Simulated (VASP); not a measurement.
# Lu3AlN4 (Pm-3m) in VASP: further runs

Lu3AlN4 is run at these levels: PBE; tasks: single point.

All numbers are computed with VASP 6.6.1; they aren't measurements. Logs are shortened: lines on timing, memory, paths and dates and some standing lists are left out, and cuts for length are marked.

### Step 1. The cell of the first run

The structure is cubic, space group Pm-3m (No. 221). Conventional cell: a = 4.664 Å, b = 4.664 Å, c = 4.664 Å, α = 90.00°, β = 90.00°, γ = 90.00°. Lu (site symmetry 4/mmm) has 6 N at 2.33 Å within 3.1 Å. Within 3.1 Å of Al (site symmetry m-3m) lie 6 N at 2.33 Å. N (site symmetry m-3m) has 6 Lu at 2.33 Å within 3.1 Å. Within 3.1 Å of N (site symmetry 4/mmm) lie 4 Lu at 2.33 Å and 2 Al at 2.33 Å.

The cell was generated, and may not be a known phase.

### Step 2. Single point, PBE

Input file INCAR:

```
SYSTEM = Lu3AlN4
PREC = Accurate
ENCUT = 600
EDIFF = 1E-6
ISMEAR = 0
SIGMA = 0.15
LREAL = .False.
LASPH = .True.
NELM = 120
ALGO = Normal
ISIF = 2
LWAVE = .False.
LCHARG = .False.
GGA = PE
NBANDS = 59
GGA_COMPAT = .False.
```

Input file KPOINTS:

```
Automatic mesh
0
Gamma
  3 3 3
  0 0 0
```

Input file POSCAR:

```
Lu3AlN4
1.0
    4.6636824770      0.0000000000      0.0000000000
    0.0000000000      4.6636824770      0.0000000000
    0.0000000000      0.0000000000      4.6636824770
Lu Al N
3 1 4
Direct
    0.0000000000      0.0000000000      0.5000000000
    0.0000000000      0.5000000000      0.0000000000
    0.5000000000      0.0000000000      0.0000000000
    0.5000000000      0.5000000000      0.5000000000
    0.0000000000      0.0000000000      0.0000000000
    0.5000000000      0.5000000000      0.0000000000
    0.5000000000      0.0000000000      0.5000000000
    0.0000000000      0.5000000000      0.5000000000
```

Potentials or basis: VASP PAW PBE potentials, release 64 (Lu, Al, N).

Started as:

```bash
cat potpaw_PBE.64/Lu/POTCAR potpaw_PBE.64/Al/POTCAR potpaw_PBE.64/N/POTCAR > POTCAR
mpirun -np 1 vasp_std > vasp.out
```

OUTCAR:

```text
SYSTEM = Lu3AlN4
   PREC = Accurate
   ENCUT = 600
   EDIFF = 1E-6
   ISMEAR = 0
   LREAL = .False.
   LASPH = .True.
   NELM = 120
   ISIF = 2
   GGA = PE

 ion  position               nearest neighbor table
   1  0.000  0.000  0.500-   5 2.33   7 2.33   8 2.33   5 2.33   8 2.33   7 2.33   2 3.30   3 3.30
                             2 3.30   2 3.30   4 3.30   3 3.30   2 3.30   3 3.30   4 3.30   4 3.30
   2  0.000  0.500  0.000-   5 2.33   6 2.33   8 2.33   8 2.33   5 2.33   6 2.33   1 3.30   4 3.30
                             1 3.30   1 3.30   3 3.30   3 3.30   1 3.30   3 3.30   4 3.30   4 3.30
   3  0.500  0.000  0.000-   5 2.33   6 2.33   7 2.33   7 2.33   6 2.33   5 2.33   1 3.30   4 3.30
                             1 3.30   2 3.30   4 3.30   2 3.30   4 3.30   1 3.30   2 3.30   4 3.30
   4  0.500  0.500  0.500-   6 2.33   7 2.33   8 2.33   6 2.33   7 2.33   8 2.33   2 3.30   3 3.30
                             1 3.30   1 3.30   3 3.30   2 3.30   3 3.30   1 3.30   2 3.30   3 3.30
   5  0.000  0.000  0.000-   1 2.33   2 2.33   3 2.33   1 2.33   2 2.33   3 2.33
   6  0.500  0.500  0.000-   2 2.33   3 2.33   4 2.33   4 2.33   3 2.33   2 2.33
   7  0.500  0.000  0.500-   1 2.33   3 2.33   4 2.33   3 2.33   4 2.33   1 2.33
   8  0.000  0.500  0.500-   1 2.33   2 2.33   4 2.33   2 2.33   1 2.33   4 2.33

  LATTYP: Found a simple cubic cell.
 ALAT       =     4.6636824770

  Lattice vectors:

 A1 = (   4.6636824770,   0.0000000000,   0.0000000000)
 A2 = (   0.0000000000,   4.6636824770,   0.0000000000)
 A3 = (   0.0000000000,   0.0000000000,   4.6636824770)

Analysis of symmetry for initial positions (statically):
=====================================================================
 Subroutine PRICEL returns:
 Original cell was already a primitive cell.

 Routine SETGRP: Setting up the symmetry group for a
 simple cubic supercell.

 Subroutine GETGRP returns: Found 48 space group operations
 (whereof 48 operations were pure point group operations)
 out of a pool of 48 trial point group operations.

The static configuration has the point symmetry O_h .

Analysis of symmetry for dynamics (positions and initial velocities):
=====================================================================
 Subroutine PRICEL returns:
 Original cell was already a primitive cell.

 Routine SETGRP: Setting up the symmetry group for a
 simple cubic supercell.

 Subroutine GETGRP returns: Found 48 space group operations
 (whereof 48 operations were pure point group operations)
 out of a pool of 48 trial point group operations.

The dynamic configuration has the point symmetry O_h .

 Subroutine INISYM returns: Found 48 space group operations
 (whereof 48 operations are pure point group operations),
 and found     1 'primitive' translations

----------------------------------------------------------------------------------------

                                     Primitive cell

  volume of cell :     101.4348

  direct lattice vectors                    reciprocal lattice vectors
     4.663682477  0.000000000  0.000000000     0.214422831  0.000000000  0.000000000
     0.000000000  4.663682477  0.000000000     0.000000000  0.214422831  0.000000000
     0.000000000  0.000000000  4.663682477     0.000000000  0.000000000  0.214422831

  length of vectors
     4.663682477  4.663682477  4.663682477     0.214422831  0.214422831  0.214422831

  position of ions in fractional coordinates (direct lattice)
     0.000000000  0.000000000  0.500000000
     0.000000000  0.500000000  0.000000000
     0.500000000  0.000000000  0.000000000
     0.500000000  0.500000000  0.500000000
     0.000000000  0.000000000  0.000000000
     0.500000000  0.500000000  0.000000000
     0.500000000  0.000000000  0.500000000
     0.000000000  0.500000000  0.500000000

  ion indices of the primitive-cell ions
   primitive index   ion index
                 1           1
                 2           2
                 3           3
                 4           4
                 5           5
                 6           6
                 7           7
                 8           8

----------------------------------------------------------------------------------------

 KPOINTS: Automatic mesh

Automatic generation of k-mesh.
 Grid dimensions read from file:
 generate k-points for:    3    3    3

 Generating k-lattice:

  Cartesian coordinates                     Fractional coordinates (reciprocal lattice)
     0.071474277  0.000000000  0.000000000     0.333333333  0.000000000  0.000000000
     0.000000000  0.071474277  0.000000000     0.000000000  0.333333333  0.000000000
     0.000000000  0.000000000  0.071474277     0.000000000  0.000000000  0.333333333

  Length of vectors
     0.071474277  0.071474277  0.071474277

  Shift w.r.t. Gamma in fractional coordinates (k-lattice)
     0.000000000  0.000000000  0.000000000

 Subroutine IBZKPT returns following result:
 ===========================================

 Found      4 irreducible k-points:

 Following reciprocal coordinates:
            Coordinates               Weight
  0.000000  0.000000  0.000000      1.000000
  0.333333  0.000000  0.000000      6.000000
  0.333333  0.333333  0.000000     12.000000
  0.333333  0.333333  0.333333      8.000000
   k-points           NKPTS =      4   k-points in BZ     NKDIM =      4   number of bands    NBANDS=     59
   number of dos      NEDOS =    301   number of ions     NIONS =      8
   total plane-waves  NPLWV =  64000
   dimension x,y,z NGX =    40 NGY =   40 NGZ =   40
   dimension x,y,z NGXF=    80 NGYF=   80 NGZF=   80
   ions per type =               3   1   4
   NGX,Y,Z   is equivalent  to a cutoff of  14.26, 14.26, 14.26 a.u.
   NGXF,Y,Z  is equivalent  to a cutoff of  28.52, 28.52, 28.52 a.u.
 SYSTEM =  Lu3AlN4
   PREC   = accura    normal or accurate (medium, high low for compatibility)
   ISTART =      0    job   : 0-new  1-cont  2-samecut
   ICHARG =      2    charge: 1-file 2-atom 10-const
   ISPIN  =      1    spin polarized calculation?
   LNONCOLLINEAR =      F non collinear calculations
   LSORBIT =      F    spin-orbit coupling
   LASPH  =      T    aspherical Exc in radial PAW
   ENCUT  =  600.0 eV  44.10 Ry    6.64 a.u.   9.31  9.31  9.31*2*pi/ulx,y,z
   NELM   =    120;   NELMIN=  2; NELMDL= -5     # of ELM steps
   EDIFF  = 0.1E-05   stopping-criterion for ELM
   LREAL  =      F    real-space projection
   EDIFFG = 0.1E-04   stopping-criterion for IOM
   NSW    =      0    number of steps for IOM
   IBRION =     -1    ionic relax: 0-MD 1-quasi-New 2-CG
   NFREE  =      0    steps in history (QN), initial steepest desc. (CG)
   ISIF   =      2    stress and relaxation
   ISYM   =      2    0-nonsym 1-usesym 2-fastsym
   POTIM  = 0.5000    time-step for ionic-motion
   TEBEG  =    0.0;   TEEND  =   0.0 temperature during run
   PSTRESS=    0.0 pullay stress
   NELECT =      98.0000    total number of electrons
   NUPDOWN=      -1.0000    fix difference up-down
   EMIN   =  10.00;   EMAX   =-10.00  energy-range for DOS
   EFERMI =   0.00;   METHOD = LEGACY
   ISMEAR =     0;   SIGMA  =   0.15  broadening in eV -4-tet -1-fermi 0-gaus
   EFERMI_NEDOS =   21; number of points for ismear=-14 and -15
   IALGO  =     38    algorithm
   IMIX   =      4    mixing-type and parameters
     AMIX     =   0.40;   BMIX     =  1.00
     AMIX_MAG =   1.60;   BMIX_MAG =  1.00
  volume/ion in A,a.u.               =      12.68        85.56
  Fermi-wavevector in a.u.,A,eV,Ry     =   1.618407  3.058347 35.636962  2.619243
  Thomas-Fermi vector in A             =   2.712675
   LORBIT       =      0    0 simple, 1 ext, 2 COOP (PROOUT), +10 PAW based schemes
   GGA     = PE    functional components
   LHFCALC =     F    Hartree Fock is set to
   AEXX    =    0.0000 exact exchange contribution
   IVDW    =     0    specifies the selected vdW correction
   LEPSILON=     F    determine dielectric tensor
   LRPA    =     F    only Hartree local field effects (RPA)
 non-spin polarized calculation
 Gauss-broadening in eV      SIGMA  =   0.15
  energy-cutoff  :      600.00
  volume of cell :      101.43
 maximum number of plane-waves:      3407
 NGX is ok and might be reduce to    40

 number of electron      98.0000008 magnetization

 Free energy of the ion-electron system (eV)
  ---------------------------------------------------
  ext. energy  EPLUGINS =         0.00000000
  ---------------------------------------------------
  free energy    TOTEN  =       -61.74040748 eV

  energy without entropy =      -61.73101790  energy(sigma->0) =      -61.73571269

 E-fermi :   4.5758     XC(G=0): -12.2357

 val. band max:        4.5238048431   @ k =   0.0000   0.0000   0.0000
 cond. band min:       4.9234835623   @ k =   0.0000   0.0000   0.0000
 fundamental gap:      0.3996787193
 Fermi energy:         4.5758251906

 k-point     1 :       0.0000    0.0000    0.0000
  band No.  band energies     occupation
      1     -49.9676      2.00000
      2     -49.9055      2.00000
      3     -49.9055      2.00000
      4     -21.0817      2.00000
      5     -21.0817      2.00000
      6     -21.0817      2.00000
[... 51 lines left out ...]
     58      10.6480      0.00000
     59      10.6480      0.00000

 k-point     2 :       0.3333    0.0000    0.0000
  band No.  band energies     occupation
      1     -49.9544      2.00000
      2     -49.9186      2.00000
      3     -49.9054      2.00000
      4     -21.0060      2.00000
      5     -21.0060      2.00000
      6     -20.9832      2.00000
[... 51 lines left out ...]
     58      10.9676      0.00000
     59      11.5206      0.00000

 k-point     3 :       0.3333    0.3333    0.0000
  band No.  band energies     occupation
      1     -49.9435      2.00000
      2     -49.9208      2.00000
      3     -49.9137      2.00000
      4     -21.1269      2.00000
      5     -21.0053      2.00000
      6     -20.9178      2.00000
[... 51 lines left out ...]
     58      11.0971      0.00000
     59      11.1282      0.00000

 k-point     4 :       0.3333    0.3333    0.3333
  band No.  band energies     occupation
      1     -49.9362      2.00000
      2     -49.9207      2.00000
      3     -49.9207      2.00000
      4     -21.3030      2.00000
      5     -21.0345      2.00000
      6     -21.0334      2.00000
[... 51 lines left out ...]
     58      11.2390      0.00000
     59      11.8166      0.00000

------------------------ aborting loop because EDIFF is reached ----------------------------------------

  FORCE on cell =-STRESS in cart. coord.  units (eV):
  Direction    XX          YY          ZZ          XY          YZ          ZX
  --------------------------------------------------------------------------------------
  -------------------------------------------------------------------------------------
  Total        0.5155022      0.5155022      0.5155022     -0.0000000     -0.0000000      0.0000000
  in kB        8.1424327      8.1424327      8.1424327     -0.0000000     -0.0000000      0.0000000
  external PRESSURE =       8.1424327 kB  Pullay stress =       0.0000000 kB

 VOLUME and BASIS-vectors are now :
 -----------------------------------------------------------------------------
  energy-cutoff  :      600.00
  volume of cell :      101.43
      direct lattice vectors                 reciprocal lattice vectors
     4.663682477  0.000000000  0.000000000     0.214422831  0.000000000  0.000000000
     0.000000000  4.663682477  0.000000000     0.000000000  0.214422831  0.000000000
     0.000000000  0.000000000  4.663682477     0.000000000  0.000000000  0.214422831

 POSITION                                       TOTAL-FORCE (eV/Angst)
 -----------------------------------------------------------------------------------
      0.00000      0.00000      2.33184         0.000000      0.000000      0.000000
      0.00000      2.33184      0.00000         0.000000      0.000000      0.000000
      2.33184      0.00000      0.00000         0.000000      0.000000      0.000000
      2.33184      2.33184      2.33184         0.000000      0.000000      0.000000
      0.00000      0.00000      0.00000         0.000000      0.000000      0.000000
      2.33184      2.33184      0.00000         0.000000      0.000000      0.000000
      2.33184      0.00000      2.33184         0.000000      0.000000      0.000000
      0.00000      2.33184      2.33184         0.000000      0.000000      0.000000
 -----------------------------------------------------------------------------------
    total drift:                               -0.000000      0.000000     -0.000000

  FREE ENERGIE OF THE ION-ELECTRON SYSTEM (eV)
  ---------------------------------------------------
  free  energy   TOTEN  =       -61.7404074801 eV

  energy  without entropy=      -61.7310178986  energy(sigma->0) =      -61.73571269
```

It took 54 s on 1 thread of Intel Xeon 8481C, shared host; peak memory 0.26 GiB.

What came out:

* Free energy: -61.7404 eV
* Pressure: 0.8 GPa
* Band gap on the k mesh: zero (filled and empty bands touch)

Levels at points of the mesh, in eV from the Fermi level:
```csv
k point,band 45,band 46,band 47,band 48,band 49,band 50,band 51,band 52,band 53,band 54
"(0.00, 0.00, 0.00)",-0.63,-0.63,-0.16,-0.05,-0.05,-0.05,0.35,0.35,0.35,4.24
```

Caveat: the k points lie up to 0.45 Å⁻¹ apart; semilocal functionals underestimate gaps, and a narrow one can read as zero; spin-orbit coupling is left out, which moves the levels of the heavy elements.

[end of part 1 of 2]

The gap in the log of VASP goes by the Fermi energy; the results here count the filled bands.